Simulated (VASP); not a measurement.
# InGaP2 (P-4m2) in VASP: further runs

InGaP2 is run at these levels: PBE, r2SCAN; tasks: single point.

Program: VASP 6.6.1. These are calculated values, not measurements. Logs are shortened: lines on timing, memory, paths and dates and some standing lists are left out, and cuts for length are marked.

## Step 1: The cell of the first run

Symmetry: P-4m2, No. 115, tetragonal system. The conventional cell has a = 3.920 Å, b = 3.920 Å, c = 5.713 Å, α = 90.00°, β = 90.00°, γ = 90.00°. Within 3.1 Å of Ga (site symmetry -4m2) lie 4 P at 2.35 Å. P (site symmetry 2mm) has 2 Ga at 2.35 Å and 2 In at 2.50 Å within 3.1 Å. Within 3.3 Å of In (site symmetry -4m2) lie 4 P at 2.50 Å.

## Step 2: Single point, PBE (biaxial xy strain -2.1%)

Input file INCAR:

```
SYSTEM = InGaP2
  ALGO = Normal
  EDIFF = 1E-6
  ENCUT = 500
  GGA = PE
  GGA_COMPAT = .False.
  ISIF = 2
  ISMEAR = -1
  LASPH = .True.
  LCHARG = .True.
  LELF = .True.
  LREAL = .False.
  LVHAR = .True.
  LWAVE = .False.
  NBANDS = 26
  NELM = 120
  PREC = Accurate
  SIGMA = 0.02
```

Input file KPOINTS:

```
k-points
0
Gamma
  6 6 4
  0 0 0
```

Input file POSCAR:

```
InGaP2
1.0
    3.9202392817      0.0000000000      0.0000000000
    0.0000000000      3.9202392817      0.0000000000
    0.0000000000      0.0000000000      5.7125965219
Ga P In
1 2 1
Direct
    0.0000000000      0.0000000000      0.0000000000
    0.0000000000      0.5000000000      0.2281875850
    0.5000000000      0.0000000000      0.7718124150
    0.5000000000      0.5000000000      0.5000000000
```

Potentials or basis: VASP PAW PBE potentials, release 64 (Ga_d, P, In_d).

The run is started by

```console
> cat potpaw_PBE.64/Ga_d/POTCAR potpaw_PBE.64/P/POTCAR potpaw_PBE.64/In_d/POTCAR > POTCAR
> mpirun -np 1 vasp_std > vasp.out
```

OUTCAR:

```text
SYSTEM = InGaP2
   EDIFF = 1E-6
   ENCUT = 500
   GGA = PE
   ISIF = 2
   ISMEAR = -1
   LASPH = .True.
   LREAL = .False.
   NELM = 120
   PREC = Accurate

 ion  position               nearest neighbor table
   1  0.000  0.000  0.000-   2 2.35   3 2.35   2 2.35   3 2.35
   2  0.000  0.500  0.228-   1 2.35   1 2.35   4 2.50   4 2.50
   3  0.500  0.000  0.772-   1 2.35   1 2.35   4 2.50   4 2.50
   4  0.500  0.500  0.500-   2 2.50   3 2.50   3 2.50   2 2.50

  LATTYP: Found a simple tetragonal cell.
 ALAT       =     3.9202392817
 C/A-ratio  =     1.4572060814

  Lattice vectors:

 A1 = (   3.9202392817,   0.0000000000,   0.0000000000)
 A2 = (   0.0000000000,   3.9202392817,   0.0000000000)
 A3 = (   0.0000000000,   0.0000000000,   5.7125965219)

Analysis of symmetry for initial positions (statically):
=====================================================================
 Subroutine PRICEL returns:
 Original cell was already a primitive cell.

 Routine SETGRP: Setting up the symmetry group for a
 simple tetragonal supercell.

 Subroutine GETGRP returns: Found  8 space group operations
 (whereof  8 operations were pure point group operations)
 out of a pool of 16 trial point group operations.

The static configuration has the point symmetry D_2d.

Analysis of symmetry for dynamics (positions and initial velocities):
=====================================================================
 Subroutine PRICEL returns:
 Original cell was already a primitive cell.

 Routine SETGRP: Setting up the symmetry group for a
 simple tetragonal supercell.

 Subroutine GETGRP returns: Found  8 space group operations
 (whereof  8 operations were pure point group operations)
 out of a pool of 16 trial point group operations.

The dynamic configuration has the point symmetry D_2d.

 Subroutine INISYM returns: Found  8 space group operations
 (whereof  8 operations are pure point group operations),
 and found     1 'primitive' translations

----------------------------------------------------------------------------------------

                                     Primitive cell

  volume of cell :      87.7928

  direct lattice vectors                    reciprocal lattice vectors
     3.920239282  0.000000000  0.000000000     0.255086470  0.000000000  0.000000000
     0.000000000  3.920239282  0.000000000     0.000000000  0.255086470  0.000000000
     0.000000000  0.000000000  5.712596522     0.000000000  0.000000000  0.175051747

  length of vectors
     3.920239282  3.920239282  5.712596522     0.255086470  0.255086470  0.175051747

  position of ions in fractional coordinates (direct lattice)
     0.000000000  0.000000000  0.000000000
     0.000000000  0.500000000  0.228187585
     0.500000000  0.000000000  0.771812415
     0.500000000  0.500000000  0.500000000

  ion indices of the primitive-cell ions
   primitive index   ion index
                 1           1
                 2           2
                 3           3
                 4           4

----------------------------------------------------------------------------------------

 KPOINTS: k-points

Automatic generation of k-mesh.
 Grid dimensions read from file:
 generate k-points for:    6    6    4

 Generating k-lattice:

  Cartesian coordinates                     Fractional coordinates (reciprocal lattice)
     0.042514412  0.000000000  0.000000000     0.166666667  0.000000000  0.000000000
     0.000000000  0.042514412  0.000000000     0.000000000  0.166666667  0.000000000
     0.000000000  0.000000000  0.043762937     0.000000000  0.000000000  0.250000000

  Length of vectors
     0.042514412  0.042514412  0.043762937

  Shift w.r.t. Gamma in fractional coordinates (k-lattice)
     0.000000000  0.000000000  0.000000000

 Subroutine IBZKPT returns following result:
 ===========================================

 Found     30 irreducible k-points:

 Following reciprocal coordinates:
            Coordinates               Weight
  0.000000  0.000000  0.000000      1.000000
  0.166667  0.000000  0.000000      4.000000
  0.333333  0.000000  0.000000      4.000000
  0.500000  0.000000  0.000000      2.000000
  0.166667  0.166667  0.000000      4.000000
  0.333333  0.166667  0.000000      8.000000
[... 16 lines left out ...]
  0.333333  0.000000  0.500000      4.000000
  0.500000  0.000000  0.500000      2.000000
 [... further k-points ...]
   k-points           NKPTS =     30   k-points in BZ     NKDIM =     30   number of bands    NBANDS=     26
   number of dos      NEDOS =    301   number of ions     NIONS =      4
   total plane-waves  NPLWV =  37800
   dimension x,y,z NGX =    30 NGY =   30 NGZ =   42
   dimension x,y,z NGXF=    60 NGYF=   60 NGZF=   84
   ions per type =               1   2   1
   NGX,Y,Z   is equivalent  to a cutoff of  12.72, 12.72, 12.22 a.u.
   NGXF,Y,Z  is equivalent  to a cutoff of  25.44, 25.44, 24.45 a.u.
 SYSTEM =  InGaP2
   PREC   = accura    normal or accurate (medium, high low for compatibility)
   ISTART =      0    job   : 0-new  1-cont  2-samecut
   ICHARG =      2    charge: 1-file 2-atom 10-const
   ISPIN  =      1    spin polarized calculation?
   LNONCOLLINEAR =      F non collinear calculations
   LSORBIT =      F    spin-orbit coupling
   LASPH  =      T    aspherical Exc in radial PAW
   ENCUT  =  500.0 eV  36.75 Ry    6.06 a.u.   7.15  7.15 10.42*2*pi/ulx,y,z
   NELM   =    120;   NELMIN=  2; NELMDL= -5     # of ELM steps
   EDIFF  = 0.1E-05   stopping-criterion for ELM
   LREAL  =      F    real-space projection
   EDIFFG = 0.1E-04   stopping-criterion for IOM
   NSW    =      0    number of steps for IOM
   IBRION =     -1    ionic relax: 0-MD 1-quasi-New 2-CG
   NFREE  =      0    steps in history (QN), initial steepest desc. (CG)
   ISIF   =      2    stress and relaxation
   ISYM   =      2    0-nonsym 1-usesym 2-fastsym
   POTIM  = 0.5000    time-step for ionic-motion
   TEBEG  =    0.0;   TEEND  =   0.0 temperature during run
   PSTRESS=    0.0 pullay stress
   NELECT =      36.0000    total number of electrons
   NUPDOWN=      -1.0000    fix difference up-down
   EMIN   =  10.00;   EMAX   =-10.00  energy-range for DOS
   EFERMI =   0.00;   METHOD = LEGACY
   ISMEAR =    -1;   SIGMA  =   0.02  broadening in eV -4-tet -1-fermi 0-gaus
   EFERMI_NEDOS =   21; number of points for ismear=-14 and -15
   IALGO  =     38    algorithm
   IMIX   =      4    mixing-type and parameters
     AMIX     =   0.40;   BMIX     =  1.00
     AMIX_MAG =   1.60;   BMIX_MAG =  1.00
  volume/ion in A,a.u.               =      21.95       148.11
  Fermi-wavevector in a.u.,A,eV,Ry     =   1.216250  2.298379 20.126601  1.479263
  Thomas-Fermi vector in A             =   2.351610
   LORBIT       =      0    0 simple, 1 ext, 2 COOP (PROOUT), +10 PAW based schemes
   GGA     = PE    functional components
   LHFCALC =     F    Hartree Fock is set to
   AEXX    =    0.0000 exact exchange contribution
   IVDW    =     0    specifies the selected vdW correction
   LEPSILON=     F    determine dielectric tensor
   LRPA    =     F    only Hartree local field effects (RPA)
 non-spin polarized calculation
  energy-cutoff  :      500.00
  volume of cell :       87.79
 maximum number of plane-waves:      2268
 NGX is ok and might be reduce to    30
   NGX = 15   NGY = 15   NGZ = 21

 number of electron      35.9999991 magnetization

 Free energy of the ion-electron system (eV)
  ---------------------------------------------------
  ext. energy  EPLUGINS =         0.00000000
  ---------------------------------------------------
  free energy    TOTEN  =       -17.31706456 eV

  energy without entropy =      -17.31706456  energy(sigma->0) =      -17.31706456

 E-fermi :   5.8265     XC(G=0):  -9.6933

 val. band max:        5.4223645249   @ k =   0.0000   0.0000   0.0000
 cond. band min:       6.5632979445   @ k =   0.0000   0.0000   0.0000
 fundamental gap:      1.1409334196
 Fermi energy:         5.8265215775

 k-point     1 :       0.0000    0.0000    0.0000
  band No.  band energies     occupation
      1      -9.3998      2.00000
      2      -9.3017      2.00000
      3      -9.3017      2.00000
      4      -9.2533      2.00000
      5      -9.2093      2.00000
      6      -9.0350      2.00000
[... 18 lines left out ...]
     25      14.0210      0.00000
     26      14.4861      0.00000

 k-point     2 :       0.1667    0.0000    0.0000
  band No.  band energies     occupation
      1      -9.3918      2.00000
      2      -9.3141      2.00000
      3      -9.3003      2.00000
      4      -9.2487      2.00000
      5      -9.2122      2.00000
      6      -9.0181      2.00000
[... 18 lines left out ...]
     25      13.8130      0.00000
     26      13.9224      0.00000

 k-point     3 :       0.3333    0.0000    0.0000
  band No.  band energies     occupation
      1      -9.3770      2.00000
      2      -9.3377      2.00000
      3      -9.2975      2.00000
      4      -9.2397      2.00000
      5      -9.2181      2.00000
      6      -8.9956      2.00000
[... 18 lines left out ...]
     25      12.4757      0.00000
     26      12.9438      0.00000

 k-point     4 :       0.5000    0.0000    0.0000
  band No.  band energies     occupation
      1      -9.3692      2.00000
      2      -9.3501      2.00000
      3      -9.2960      2.00000
      4      -9.2351      2.00000
      5      -9.2211      2.00000
      6      -8.9975      2.00000
[... 18 lines left out ...]
     25      11.5117      0.00000
     26      11.7873      0.00000

 k-point     5 :       0.1667    0.1667    0.0000
  band No.  band energies     occupation
      1      -9.3854      2.00000
      2      -9.3247      2.00000
      3      -9.2995      2.00000
      4      -9.2455      2.00000
      5      -9.2156      2.00000
      6      -9.0016      2.00000
[... 18 lines left out ...]
     25      12.6404      0.00000
     26      12.6933      0.00000

 k-point     6 :       0.3333    0.1667    0.0000
  band No.  band energies     occupation
      1      -9.3760      2.00000
      2      -9.3463      2.00000
      3      -9.2952      2.00000
      4      -9.2381      2.00000
      5      -9.2224      2.00000
      6      -8.9818      2.00000
[... 427 lines left out ...]
 k-point    21 :       0.0000    0.0000    0.5000
  band No.  band energies     occupation
      1      -9.3895      2.00000
      2      -9.2981      2.00000
      3      -9.2981      2.00000
      4      -9.2516      2.00000
      5      -9.2089      2.00000
      6      -9.0679      2.00000
[... 18 lines left out ...]
     25      11.7849      0.00000
     26      12.2497      0.00000

 k-point    22 :       0.1667    0.0000    0.5000
  band No.  band energies     occupation
      1      -9.3842      2.00000
      2      -9.3130      2.00000
      3      -9.2981      2.00000
      4      -9.2475      2.00000
      5      -9.2127      2.00000
      6      -9.0459      2.00000
[... 18 lines left out ...]
     25      11.3943      0.00000
     26      11.7861      0.00000

 k-point    23 :       0.3333    0.0000    0.5000
  band No.  band energies     occupation
      1      -9.3763      2.00000
      2      -9.3390      2.00000
      3      -9.2980      2.00000
      4      -9.2402      2.00000
      5      -9.2201      2.00000
      6      -9.0136      2.00000
[... 18 lines left out ...]
     25      12.2896      0.00000
     26      12.8640      0.00000

 k-point    24 :       0.5000    0.0000    0.5000
  band No.  band energies     occupation
      1      -9.3739      2.00000
      2      -9.3506      2.00000
      3      -9.2980      2.00000
      4      -9.2371      2.00000
      5      -9.2238      2.00000
      6      -9.0076      2.00000
[... 18 lines left out ...]
     25      12.9145      0.00000
     26      13.2467      0.00000

 [... further k-points ...]
[... 5 lines left out ...]
  --------------------------------------------------------------------------------------
  -------------------------------------------------------------------------------------
  Total        3.2052780      3.2052780      2.5458273      0.0000000      0.0000000      0.0000000
  in kB       58.4948424     58.4948424     46.4601722      0.0000000      0.0000000      0.0000000
  external PRESSURE =      54.4832857 kB  Pullay stress =       0.0000000 kB

 VOLUME and BASIS-vectors are now :
 -----------------------------------------------------------------------------
  energy-cutoff  :      500.00
  volume of cell :       87.79
      direct lattice vectors                 reciprocal lattice vectors
     3.920239282  0.000000000  0.000000000     0.255086470  0.000000000  0.000000000
     0.000000000  3.920239282  0.000000000     0.000000000  0.255086470  0.000000000
     0.000000000  0.000000000  5.712596522     0.000000000  0.000000000  0.175051747

 POSITION                                       TOTAL-FORCE (eV/Angst)
 -----------------------------------------------------------------------------------
      0.00000      0.00000      0.00000        -0.000000     -0.000000      0.000000
      0.00000      1.96012      1.30354         0.000000     -0.000000      0.016728
      1.96012      0.00000      4.40905         0.000000     -0.000000     -0.016728
      1.96012      1.96012      2.85630         0.000000      0.000000      0.000000
 -----------------------------------------------------------------------------------
    total drift:                                0.000000      0.000000      0.000000

  FREE ENERGIE OF THE ION-ELECTRON SYSTEM (eV)
  ---------------------------------------------------
  free  energy   TOTEN  =       -17.3170645639 eV

  energy  without entropy=      -17.3170645639  energy(sigma->0) =      -17.31706456
```

Run time: 80 s. Hardware: 1 thread of Intel Xeon 8481C, shared host; peak memory 0.22 GiB.

Results:

| Quantity | Value |
| --- | --- |
| Free energy | -17.3171 eV |
| Pressure | 5.4 GPa |
| Largest force | 0.017 eV/Å |
| Band gap on the k mesh | 1.14 eV |

Forces in eV/Å, atoms in the order of the input:
```
Ga   0.000  0.000  0.000
P    0.000  0.000  0.017
P    0.000  0.000 -0.017
In   0.000  0.000  0.000
```

Caveat: the cell differs from its parent crystal (biaxial xy strain -2.1%); the cell stands under pressure; spin-orbit coupling is left out, which moves the levels of the heavy elements.

## Step 3: Single point, r2SCAN (biaxial xy strain -2.1%)

POSCAR is that of step 2.

Input file INCAR.step1:

```
PREC     = Accurate       # precision mode
ENCUT    = 550            # plane-wave cutoff, eV
ISMEAR   = 0              # smearing method
SIGMA    = 0.01           # smearing width, eV
LREAL    = F              # projectors in reciprocal space
LASPH    = T              # aspherical terms in the spheres
NELM     = 120            # most SCF steps
NBANDS   = 26             # bands
GGA      = PE             # functional
ALGO     = Normal         # electronic algorithm
EDIFF    = 1E-5           # SCF threshold, eV
LWAVE    = T              # write WAVECAR
LCHARG   = F              # write CHGCAR
GGA_COMPAT= F
```

Input file INCAR.step2:

```
PREC     = Accurate       # precision mode
ENCUT    = 550            # plane-wave cutoff, eV
EDIFF    = 1E-6           # SCF threshold, eV
ISMEAR   = 0              # smearing method
SIGMA    = 0.01           # smearing width, eV
LREAL    = F              # projectors in reciprocal space
LASPH    = T              # aspherical terms in the spheres
NELM     = 120            # most SCF steps
ALGO     = Normal         # electronic algorithm
ISIF     = 2              # what is computed and relaxed
LWAVE    = F              # write WAVECAR
LCHARG   = T              # write CHGCAR
METAGGA  = R2SCAN         # meta-GGA
LMIXTAU  = T            
LELF     = T              # ELF
LVHAR    = T            
NBANDS   = 26             # bands
ISTART   = 1            
GGA_COMPAT= F
```

Input file KPOINTS:

```
Automatic mesh
0
Gamma
  6 6 4
```

Potentials or basis: VASP PAW PBE potentials, release 64 (Ga_d, P, In_d).

The run is started by

```console
> cat potpaw_PBE.64/Ga_d/POTCAR potpaw_PBE.64/P/POTCAR potpaw_PBE.64/In_d/POTCAR > POTCAR
> cp INCAR.step1 INCAR
> mpirun -np 1 vasp_std > vasp.out
> cp INCAR.step2 INCAR
> mpirun -np 1 vasp_std > vasp.out
```

Run time: 4 min. Hardware: 1 thread of Intel Xeon 8481C, shared host; peak memory 0.26 GiB.

Results (log left out):

```
Free energy            : -53.5969 eV
Pressure               : 3.5 GPa
Largest force          : 0.012 eV/Å
Band gap on the k mesh : 1.58 eV
```

Forces in eV/Å, atoms in the order of the input:
```
Ga   0.000  0.000  0.000
P    0.000  0.000  0.012
P    0.000  0.000 -0.012
In   0.000  0.000  0.000
```

Stress tensor (GPa, compression positive):
```
3.88 0.00 0.00
0.00 3.88 0.00
0.00 0.00 2.60
```

Levels at points of the mesh, in eV from the valence-band top:
| k point | band 14 | band 15 | band 16 | band 17 | band 18 | band 19 | band 20 | band 21 | band 22 | band 23 |
| --- | --- | --- | --- | --- | --- | --- | --- | --- | --- | --- |
| (0.00, 0.00, 0.00) | -2.77 | -2.77 | -0.31 | 0.00 | 0.00 | 1.58 | 1.98 | 2.49 | 4.24 | 4.24 |
| (0.50, 0.00, 0.00) | -5.13 | -3.68 | -3.36 | -1.59 | -0.85 | 2.91 | 4.19 | 5.28 | 5.57 | 5.77 |
| (0.50, 0.50, 0.00) | -6.04 | -3.07 | -2.85 | -2.85 | -2.64 | 1.74 | 1.74 | 1.96 | 2.32 | 10.70 |
| (0.00, 0.00, 0.50) | -3.78 | -2.10 | -2.10 | -1.29 | -1.29 | 2.41 | 2.48 | 3.71 | 4.20 | 6.78 |
| (0.50, 0.00, 0.50) | -6.46 | -1.56 | -1.34 | -1.31 | -0.75 | 1.59 | 2.12 | 4.50 | 5.07 | 5.20 |
| (0.50, 0.50, 0.50) | -5.72 | -3.66 | -3.57 | -3.50 | -3.50 | 4.59 | 4.59 | 4.79 | 4.97 | 5.93 |

Caveat: the cell differs from its parent crystal (biaxial xy strain -2.1%); the cell stands under pressure; the PAW data sets were made with another functional, which shifts forces and pressure a little; spin-orbit coupling is left out, which moves the levels of the heavy elements.
